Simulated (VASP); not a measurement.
# Mg (I4/mmm) in VASP: a series of runs, part 2 of 2

VASP 6.6.1. Earlier steps stand in the parts before.

**4. Single point, PBEsol**

This run uses another cell than the first one, of 25.50 Å³/atom.

Contents of INCAR:

```
PREC = Accurate
ENCUT = 520
EDIFF = 1E-6
ISMEAR = 0
SIGMA = 0.15
LREAL = F
LASPH = T
NELM = 80
ALGO = Fast
ISIF = 2
LWAVE = F
LCHARG = F
GGA = PS
NBANDS = 7
```

Contents of KPOINTS:

```
regular mesh
0
Gamma
  18 18 18
```

Contents of POSCAR:

```
Mg
1.0
   -1.8644500000      1.8644500000      1.8339000000
    1.8644500000     -1.8644500000      1.8339000000
    1.8644500000      1.8644500000     -1.8339000000
Mg
1
Direct
    0.0000000000      0.0000000000      0.0000000000
```

Potentials or basis: VASP PAW PBE potentials, release 64 (Mg).

Run with:

```
$ cat potpaw_PBE.64/Mg/POTCAR > POTCAR
$ mpirun -np 1 vasp_std > vasp.out
```

OUTCAR:

```text
PREC = Accurate
   ENCUT = 520
   EDIFF = 1E-6
   ISMEAR = 0
   LREAL = F
   LASPH = T
   NELM = 80
   ISIF = 2
   GGA = PS

 ion  position               nearest neighbor table
   1  0.000  0.000  0.000-

  LATTYP: Found a body centered tetragonal cell.
 ALAT       =     3.7289000000
 C/A-ratio  =     0.9836144708

  Lattice vectors:

 A1 = (  -1.8644500000,   1.8644500000,   1.8339000000)
 A2 = (   1.8644500000,  -1.8644500000,   1.8339000000)
 A3 = (   1.8644500000,   1.8644500000,  -1.8339000000)

Analysis of symmetry for initial positions (statically):
=====================================================================
 Subroutine PRICEL returns:
 Original cell was already a primitive cell.

 Routine SETGRP: Setting up the symmetry group for a
 body centered tetragonal supercell.

 Subroutine GETGRP returns: Found 16 space group operations
 (whereof 16 operations were pure point group operations)
 out of a pool of 16 trial point group operations.

The static configuration has the point symmetry D_4h.

Analysis of symmetry for dynamics (positions and initial velocities):
[... 161 lines left out ...]
 cond. band min:       2.1051446342   @ k =   0.3333   0.3333   0.0556
 fundamental gap:      0.0247054118
 Fermi energy:         2.0988632465

 k-point     1 :       0.0000    0.0000    0.0000
  band No.  band energies     occupation
      1      -4.4149      2.00000
      2      14.1964      0.00000
      3      14.5023      0.00000
      4      14.5023      0.00000
      5      15.7720      0.00000
      6      15.7720      0.00000
      7      15.9399      0.00000
[... 221 lines left out ...]
 k-point    24 :      -0.2222    0.0556    0.0000
  band No.  band energies     occupation
      1      -3.5375      2.00000
      2       9.1983      0.00000
      3      11.0380      0.00000
      4      12.3073      0.00000
      5      13.6863      0.00000
      6      14.9673      0.00000
      7      16.5327      0.00000

 [... further k-points ...]

------------------------ aborting loop because EDIFF is reached ----------------------------------------

  FORCE on cell =-STRESS in cart. coord.  units (eV):
  Direction    XX          YY          ZZ          XY          YZ          ZX
  --------------------------------------------------------------------------------------
  -------------------------------------------------------------------------------------
  Total       -0.5774900     -0.5774900     -0.5820477      0.0000000     -0.0000000      0.0000000
  in kB      -36.2842296    -36.2842296    -36.5705964      0.0000000     -0.0000000      0.0000000
  external PRESSURE =     -36.3796852 kB  Pullay stress =       0.0000000 kB

 VOLUME and BASIS-vectors are now :
 -----------------------------------------------------------------------------
  energy-cutoff  :      520.00
  volume of cell :       25.50
      direct lattice vectors                 reciprocal lattice vectors
    -1.864450000  1.864450000  1.833900000     0.000000000  0.268175601  0.272643001
     1.864450000 -1.864450000  1.833900000     0.268175601  0.000000000  0.272643001
     1.864450000  1.864450000 -1.833900000     0.268175601  0.268175601  0.000000000

 POSITION                                       TOTAL-FORCE (eV/Angst)
 -----------------------------------------------------------------------------------
      0.00000      0.00000      0.00000         0.000000      0.000000     -0.000000
 -----------------------------------------------------------------------------------
    total drift:                                0.000000      0.000000      0.000000

  FREE ENERGIE OF THE ION-ELECTRON SYSTEM (eV)
  ---------------------------------------------------
  free  energy   TOTEN  =        -1.6592318882 eV

  energy  without entropy=       -1.6546509822  energy(sigma->0) =       -1.65694144
```

OSZICAR:

```text
N       E                     dE             d eps       ncg     rms          rms(c)
DAV:   1    -0.106399983683E+01   -0.10640E+01   -0.73255E+02  7105   0.189E+02
DAV:   2    -0.166881166776E+01   -0.60481E+00   -0.57735E+00  8722   0.105E+01
DAV:   3    -0.167123778214E+01   -0.24261E-02   -0.24247E-02  8638   0.753E-01
DAV:   4    -0.167124183359E+01   -0.40515E-05   -0.40513E-05  9688   0.227E-02
DAV:   5    -0.167124184660E+01   -0.13009E-07   -0.13268E-07  8610   0.797E-04    0.695E-01
RMM:   6    -0.166500160087E+01    0.62402E-02   -0.40395E-04  6722   0.124E-01    0.443E-01
RMM:   7    -0.165922064026E+01    0.57810E-02   -0.17964E-03  7419   0.249E-01    0.246E-02
RMM:   8    -0.165923199755E+01   -0.11357E-04   -0.65500E-05  7275   0.492E-02    0.580E-03
RMM:   9    -0.165923188819E+01    0.10936E-06   -0.44451E-06  7421   0.125E-02
   1 F= -.16592319E+01 E0= -.16569414E+01  d E =-.458091E-02
```

Run time: 18 s. Hardware: 1 thread of Intel Xeon 8481C, shared host; peak memory 0.21 GiB.

Results:

```
Free energy            : -1.6592 eV
Pressure               : -3.6 GPa
Band gap on the k mesh : zero (bands 1 and 2 overlap by 4.44 eV)
```

Caveat: the cell stands under tension; the PAW data sets were made with another functional, which shifts forces and pressure a little.

**5. Single point, PBEsol**

This run uses another cell than the first one, of 28.91 Å³/atom.

Contents of INCAR:

```
SYSTEM = Mg
PREC     = Accurate       ! precision mode
ENCUT    = 520            ! plane-wave cutoff, eV
EDIFF    = 1E-7           ! SCF threshold, eV
ISMEAR   = 0              ! smearing method
SIGMA    = 0.15           ! smearing width, eV
LREAL    = .FALSE.        ! projectors in reciprocal space
LASPH    = .TRUE.         ! aspherical terms in the spheres
NELM     = 60             ! most SCF steps
ALGO     = Normal         ! electronic algorithm
ISIF     = 2              ! what is computed and relaxed
LWAVE    = .FALSE.        ! write WAVECAR
LCHARG   = .TRUE.         ! write CHGCAR
GGA      = PS             ! functional
LELF     = .TRUE.         ! ELF
LVHAR    = .TRUE.       
NBANDS   = 7              ! bands
```

Contents of KPOINTS:

```
regular mesh
0
G
  18 18 18
  0 0 0
```

Contents of POSCAR:

```
Mg
1.0
   -1.9495000000      1.9495000000      1.9018000000
    1.9495000000     -1.9495000000      1.9018000000
    1.9495000000      1.9495000000     -1.9018000000
Mg
1
Direct
    0.0000000000      0.0000000000      0.0000000000
```

Potentials or basis: VASP PAW PBE potentials, release 64 (Mg).

Run with:

```
$ cat potpaw_PBE.64/Mg/POTCAR > POTCAR
$ mpirun -np 1 vasp_std > vasp.out
```

OUTCAR:

```text
SYSTEM = Mg
   PREC = Accurate
   ENCUT = 520
   EDIFF = 1E-7
   ISMEAR = 0
   LREAL = .FALSE.
   LASPH = .TRUE.
   NELM = 60
   ISIF = 2
   GGA = PS

 ion  position               nearest neighbor table
   1  0.000  0.000  0.000-

  LATTYP: Found a body centered tetragonal cell.
 ALAT       =     3.8990000000
 C/A-ratio  =     0.9755321877

  Lattice vectors:

 A1 = (  -1.9495000000,   1.9495000000,   1.9018000000)
 A2 = (   1.9495000000,  -1.9495000000,   1.9018000000)
 A3 = (   1.9495000000,   1.9495000000,  -1.9018000000)
[... 420 lines left out ...]

 [... further k-points ...]

------------------------ aborting loop because EDIFF is reached ----------------------------------------

  FORCE on cell =-STRESS in cart. coord.  units (eV):
  Direction    XX          YY          ZZ          XY          YZ          ZX
  --------------------------------------------------------------------------------------
  -------------------------------------------------------------------------------------
  Total       -0.9906801     -0.9906801     -1.0178767      0.0000000      0.0000000      0.0000000
  in kB      -54.9000441    -54.9000441    -56.4071871      0.0000000      0.0000000      0.0000000
  external PRESSURE =     -55.4024251 kB  Pullay stress =       0.0000000 kB

 VOLUME and BASIS-vectors are now :
 -----------------------------------------------------------------------------
  energy-cutoff  :      520.00
  volume of cell :       28.91
      direct lattice vectors                 reciprocal lattice vectors
    -1.949500000  1.949500000  1.901800000     0.000000000  0.256476019  0.262908823
     1.949500000 -1.949500000  1.901800000     0.256476019  0.000000000  0.262908823
     1.949500000  1.949500000 -1.901800000     0.256476019  0.256476019  0.000000000

 POSITION                                       TOTAL-FORCE (eV/Angst)
 -----------------------------------------------------------------------------------
      0.00000      0.00000      0.00000        -0.000000      0.000000      0.000000
 -----------------------------------------------------------------------------------
    total drift:                               -0.000000     -0.000000     -0.000000

  FREE ENERGIE OF THE ION-ELECTRON SYSTEM (eV)
  ---------------------------------------------------
  free  energy   TOTEN  =        -1.5586952461 eV

  energy  without entropy=       -1.5530880706  energy(sigma->0) =       -1.55589166
```

It took 100 s on 1 thread of Intel Xeon Platinum 8259CL at 2.50GHz (Skylake/Cascade Lake), shared host; peak memory 0.23 GiB.

Results:

| Quantity | Value |
| --- | --- |
| Free energy | -1.5587 eV |
| Pressure | -5.5 GPa |
| Band gap on the k mesh | zero (bands 1 and 2 overlap by 4.15 eV) |

Levels at points of the mesh, in eV from the Fermi level:
```tsv
k point	band 1	band 2	band 3	band 4	band 5	band 6
(0.00, 0.00, 0.00)	-6.02	11.26	11.68	11.68	12.20	12.20
(0.50, 0.00, 0.00)	-1.13	-0.92	7.58	7.70	8.61	9.62
(0.50, 0.50, 0.00)	-1.22	-1.08	7.92	8.07	9.03	9.85
(0.50, 0.50, 0.50)	3.08	3.08	3.56	3.80	3.96	5.37
```

Caveat: the cell stands under tension; the PAW data sets were made with another functional, which shifts forces and pressure a little.

**6. Overview**

| cell | gap on the mesh (eV) | pressure (GPa) |
| --- | --- | --- |
| a = 3.300 Å, angles 109.4, 109.4, 109.6°, 1 atom | none | -5.0 |
| a = 3.261 Å, angles 108.4, 108.4, 111.6°, 1 atom | none | -4.5 |
| a = 3.212 Å, angles 109.0, 109.0, 110.4°, 1 atom | none | -3.6 |
| a = 3.349 Å, angles 108.8, 108.8, 110.8°, 1 atom | none | -5.5 |

Alike in all rows: task single point; level PBEsol; potentials or basis VASP PAW PBE potentials, release 64 (Mg); no spin polarisation; k mesh 18 × 18 × 18; cutoff (eV) 520; smearing gaussian 0.15 eV.

Caveats: the cell stands under tension; the PAW data sets were made with another functional, which shifts forces and pressure a little.

Absolute energies hang on the potentials; compare differences alone.

The gap in the log of VASP goes by the Fermi energy; the results here count the filled bands.